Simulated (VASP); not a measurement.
# CdTe (P6_3/mmc) in VASP: settings compared, part 2 of 2

VASP 6.6.1. Earlier steps stand in the parts before.

**4. Single point, r2SCAN**

POSCAR reads:

```
CdTe
1.0
    4.8840758523      0.0000000000      0.0000000000
   -2.4420379261      4.2297337621      0.0000000000
    0.0000000000      0.0000000000      6.6222453900
Cd Te
2 2
Direct
    0.3333333333      0.6666666667      0.2500000000
    0.6666666667      0.3333333333      0.7500000000
    0.6666666667      0.3333333333      0.2500000000
    0.3333333333      0.6666666667      0.7500000000
```

INCAR.step1 reads:

```
SYSTEM = CdTe
PREC = Accurate
ENCUT = 520
ISMEAR = -1
SIGMA = 0.02
LREAL = .FALSE.
LASPH = .TRUE.
NELM = 80
NBANDS = 26
GGA = PE
ALGO = Normal
EDIFF = 1E-4
LWAVE = .TRUE.
LCHARG = .FALSE.
```

INCAR.step2 reads:

```
SYSTEM = CdTe
PREC = Accurate
ENCUT = 520
EDIFF = 1E-6
ISMEAR = -1
SIGMA = 0.02
LREAL = .FALSE.
LASPH = .TRUE.
NELM = 80
ALGO = Normal
ISIF = 2
LWAVE = .FALSE.
LCHARG = .FALSE.
METAGGA = R2SCAN
LMIXTAU = .TRUE.
NBANDS = 26
ISTART = 1
```

KPOINTS reads:

```
regular mesh
0
G
  6 6 4
  0 0 0
```

Potentials or basis: VASP PAW PBE potentials, release 64 (Cd, Te).

Command:

```console
> cat potpaw_PBE.64/Cd/POTCAR potpaw_PBE.64/Te/POTCAR > POTCAR
> cp INCAR.step1 INCAR
> mpirun -np 1 vasp_std > vasp.out
> cp INCAR.step2 INCAR
> mpirun -np 1 vasp_std > vasp.out
```

OUTCAR:

```text
SYSTEM = CdTe
   PREC = Accurate
   ENCUT = 520
   EDIFF = 1E-6
   ISMEAR = -1
   LREAL = .FALSE.
   LASPH = .TRUE.
   NELM = 80
   ISIF = 2
   METAGGA = R2SCAN
   ISTART = 1

 ion  position               nearest neighbor table
   1  0.333  0.667  0.250-   3 2.82   3 2.82   3 2.82   4 3.31   4 3.31
   2  0.667  0.333  0.750-   4 2.82   4 2.82   4 2.82   3 3.31   3 3.31
   3  0.667  0.333  0.250-   1 2.82   1 2.82   1 2.82   2 3.31   2 3.31
   4  0.333  0.667  0.750-   2 2.82   2 2.82   2 2.82   1 3.31   1 3.31

  LATTYP: Found a hexagonal cell.
 ALAT       =     4.8840758523
 C/A-ratio  =     1.3558850416

  Lattice vectors:

 A1 = (   4.8840758523,   0.0000000000,   0.0000000000)
 A2 = (  -2.4420379261,   4.2297337621,   0.0000000000)
 A3 = (   0.0000000000,   0.0000000000,   6.6222453900)

Analysis of symmetry for initial positions (statically):
=====================================================================
[... 168 lines left out ...]
  ---------------------------------------------------
  free energy    TOTEN  =       -92.68788505 eV

  energy without entropy =      -92.68779945  energy(sigma->0) =      -92.68784225

 E-fermi :   2.2164     XC(G=0):  -9.0920

 val. band max:        2.0992541446   @ k =   0.3333   0.3333   0.5000
 cond. band min:       2.2899718465   @ k =   0.0000   0.0000   0.0000
 fundamental gap:      0.1907177019
 Fermi energy:         2.2164184458

 k-point     1 :       0.0000    0.0000    0.0000
  band No.  band energies     occupation
      1      -9.3367      2.00000
      2      -8.7706      2.00000
      3      -6.5608      2.00000
      4      -6.5608      2.00000
      5      -6.5548      2.00000
      6      -6.5548      2.00000
[... 598 lines left out ...]
     25       8.4171      0.00000
     26       8.4171      0.00000

------------------------ aborting loop because EDIFF is reached ----------------------------------------

  FORCE on cell =-STRESS in cart. coord.  units (eV):
  Direction    XX          YY          ZZ          XY          YZ          ZX
  --------------------------------------------------------------------------------------
  -------------------------------------------------------------------------------------
  Total        0.1202257      0.1202257      0.0954128      0.0000000     -0.0000000      0.0000000
  in kB        1.4080145      1.4080145      1.1174198      0.0000000     -0.0000000      0.0000000
  external PRESSURE =       1.3111496 kB  Pullay stress =       0.0000000 kB

 VOLUME and BASIS-vectors are now :
 -----------------------------------------------------------------------------
  energy-cutoff  :      520.00
  volume of cell :      136.80
      direct lattice vectors                 reciprocal lattice vectors
     4.884075852  0.000000000  0.000000000     0.204747025  0.118210750  0.000000000
    -2.442037926  4.229733762  0.000000000     0.000000000  0.236421500  0.000000000
     0.000000000  0.000000000  6.622245390     0.000000000  0.000000000  0.151006183

 POSITION                                       TOTAL-FORCE (eV/Angst)
 -----------------------------------------------------------------------------------
     -0.00000      2.81982      1.65556         0.000000     -0.000000      0.000000
      2.44204      1.40991      4.96668        -0.000000      0.000000      0.000000
      2.44204      1.40991      1.65556        -0.000000     -0.000000      0.000000
     -0.00000      2.81982      4.96668         0.000000      0.000000      0.000000
 -----------------------------------------------------------------------------------
    total drift:                                0.000000     -0.000000      0.000000

  FREE ENERGIE OF THE ION-ELECTRON SYSTEM (eV)
  ---------------------------------------------------
  free  energy   TOTEN  =       -92.6878850487 eV

  energy  without entropy=      -92.6877994545  energy(sigma->0) =      -92.68784225
```

OUTCAR.step1:

```text
SYSTEM = CdTe
   PREC = Accurate
   ENCUT = 520
   ISMEAR = -1
   LREAL = .FALSE.
   LASPH = .TRUE.
   NELM = 80
[... 832 lines left out ...]
      2.44204      1.40991      4.96668         0.000000     -0.000000      0.000000
      2.44204      1.40991      1.65556        -0.000000      0.000000      0.000000
     -0.00000      2.81982      4.96668         0.000000     -0.000000      0.000000
 -----------------------------------------------------------------------------------
    total drift:                                0.000000     -0.000000      0.000000

  FREE ENERGIE OF THE ION-ELECTRON SYSTEM (eV)
  ---------------------------------------------------
  free  energy   TOTEN  =        -9.0202842844 eV

  energy  without entropy=       -9.0187626661  energy(sigma->0) =       -9.01952348
```

Wall time 5.6 min (1 thread of Intel Xeon 8259CL, shared host); peak memory 0.29 GiB.

Results:

| Quantity | Value |
| --- | --- |
| Free energy | -92.6879 eV |
| Pressure | 0.1 GPa |
| Band gap on the k mesh | 0.19 eV (least direct gap 0.24 eV) |

Caveat: semilocal functionals underestimate gaps, and a narrow one can read as zero; the PAW data sets were made with another functional, which shifts forces and pressure a little; spin-orbit coupling is left out, which moves the levels of the heavy elements. A k mesh can miss the band edges.

**5. Relaxation of cell and atoms, PBE**

This run uses another cell than the first one, of 30.23 Å³/atom.

INCAR reads:

```
  PREC = Accurate
  ENCUT = 600
  EDIFF = 1E-6
  ISMEAR = -1
  SIGMA = 0.02
  LREAL = F
  LASPH = T
  NELM = 100
  ALGO = Normal
  ISIF = 3
  LWAVE = F
  LCHARG = F
  GGA = PE
  IBRION = 2
  NSW = 80
  EDIFFG = -0.005
```

KPOINTS reads:

```
Automatic mesh
0
Gamma
  6 6 4
```

POSCAR reads:

```
CdTe
1.0
    4.8161321790      0.0000000000      0.0000000000
   -2.4080660895      4.1708928150      0.0000000000
    0.0000000000      0.0000000000      6.0198453000
Cd Te
2 2
Direct
    0.3333333333      0.6666666667      0.2500000000
    0.6666666667      0.3333333333      0.7500000000
    0.6666666667      0.3333333333      0.2500000000
    0.3333333333      0.6666666667      0.7500000000
```

Command:

```console
> cat potpaw_PBE.64/Cd/POTCAR potpaw_PBE.64/Te/POTCAR > POTCAR
> mpirun -np 1 vasp_std > vasp.out
```

Run time: 12 min. Hardware: 1 thread of Intel Xeon 8259CL, shared host; peak memory 0.31 GiB.

Results (log left out):

* Free energy: -9.0309 eV
* Relaxed volume: 35.08 Å³/atom
* Relaxed cell: a = 4.946 Å, b = 4.946 Å, c = 6.623 Å, α = 90.00°, β = 90.00°, γ = 120.00°
* Space group after relaxing (to 0.1 Å): P6_3/mmc (No. 194)
* Energy gained by relaxing: 98.0 meV/atom
* Ionic steps: 12
* Pressure after relaxing: 0.0 GPa
* Band gap on the k mesh: zero (bands 18 and 19 overlap by 0.04 eV)

The path:
| step | energy change (eV) | largest force (eV/Å) | pressure (GPa) | volume (Å³) |
| --- | --- | --- | --- | --- |
| 1 | 0.0000 | 0.0000 | 7.18 | 120.92 |
| 2 | -0.3352 | 0.0000 | -1.62 | 146.19 |
| 3 | -0.3687 | 0.0000 | -0.06 | 139.27 |
| 4 | -0.3687 | 0.0000 | -0.14 | 139.65 |
| 5 | -0.3806 | 0.0000 | -0.07 | 139.52 |
| 6 | -0.3909 | 0.0000 | 0.23 | 139.20 |
| 7 | -0.3910 | 0.0000 | 0.27 | 139.16 |
| 8 | -0.3919 | 0.0000 | -0.09 | 140.76 |
| 9 | -0.3920 | 0.0000 | -0.04 | 140.37 |
| 10 | -0.3920 | 0.0000 | 0.02 | 140.23 |
| 11 | -0.3920 | 0.0000 | 0.00 | 140.29 |
| 12 | -0.3920 | 0.0000 | 0.00 | 140.34 |

Final structure:
```yaml
crystal:
  lattice:
    - [4.94638, 0.00000, 0.00000]
    - [-2.47319, 4.28369, 0.00000]
    - [0.00000, 0.00000, 6.62313]
  atoms:
    - { symbol: Cd, position: [0.33333, 0.66667, 0.25000] }
    - { symbol: Cd, position: [0.66667, 0.33333, 0.75000] }
    - { symbol: Te, position: [0.66667, 0.33333, 0.25000] }
    - { symbol: Te, position: [0.33333, 0.66667, 0.75000] }
```

Levels at points of the mesh, in eV from the Fermi level:
```tsv
k point	band 14	band 15	band 16	band 17	band 18	band 19	band 20	band 21	band 22
(0.00, 0.00, 0.00)	-1.32	-1.32	-0.54	-0.36	-0.36	0.12	0.38	3.97	3.97
(0.50, 0.00, 0.00)	-3.57	-2.30	-2.20	-1.12	-1.06	1.15	2.64	4.99	6.22
(0.00, 0.00, 0.50)	-2.14	-0.85	-0.85	-0.85	-0.85	1.29	1.29	4.26	4.26
(0.50, 0.00, 0.50)	-4.37	-1.73	-1.73	-0.38	-0.38	2.38	2.38	3.53	3.53
```

Caveat: the volume moved by over 15 % at a fixed basis, so the end points are rough; semilocal functionals underestimate gaps, and a narrow one can read as zero; spin-orbit coupling is left out, which moves the levels of the heavy elements.

**6. The runs side by side**

| task | level | potentials or basis | cell | cutoff (eV) | gap on the mesh (eV) | pressure (GPa) |
| --- | --- | --- | --- | --- | --- | --- |
| single point | LDA | VASP PAW LDA potentials, release 64 (Cd, Te) | a = 4.884, b = 4.884, c = 6.622 Å, angles 90.0, 90.0, 120.0°, 4 atoms | 520 | none | -2.6 |
| single point | PBE | VASP PAW PBE potentials, release 64 (Cd, Te) | a = 4.940, b = 4.940, c = 6.620 Å, angles 90.0, 90.0, 120.0°, 4 atoms | 520 | none | 0.1 |
| single point | r2SCAN | VASP PAW PBE potentials, release 64 (Cd, Te) | a = 4.884, b = 4.884, c = 6.622 Å, angles 90.0, 90.0, 120.0°, 4 atoms | 520 | 0.19 | 0.1 |
| relaxation of cell and atoms | PBE | VASP PAW PBE potentials, release 64 (Cd, Te) | relaxed from a = 4.816, b = 4.816, c = 6.020 Å, angles 90.0, 90.0, 120.0°, 4 atoms | 600 | none | 0.0 |

Alike in all rows: no spin polarisation; k mesh 6 × 6 × 4; smearing fermi-dirac 0.02 eV.

Caveats: semilocal functionals underestimate gaps, and a narrow one can read as zero; spin-orbit coupling is left out, which moves the levels of the heavy elements; the PAW data sets were made with another functional, which shifts forces and pressure a little (at least some runs); the volume moved by over 15 % at a fixed basis, so the end points are rough (at least some runs).

Absolute energies hang on the potentials; compare differences alone.

The gap in the log of VASP goes by the Fermi energy; the results here count the filled bands.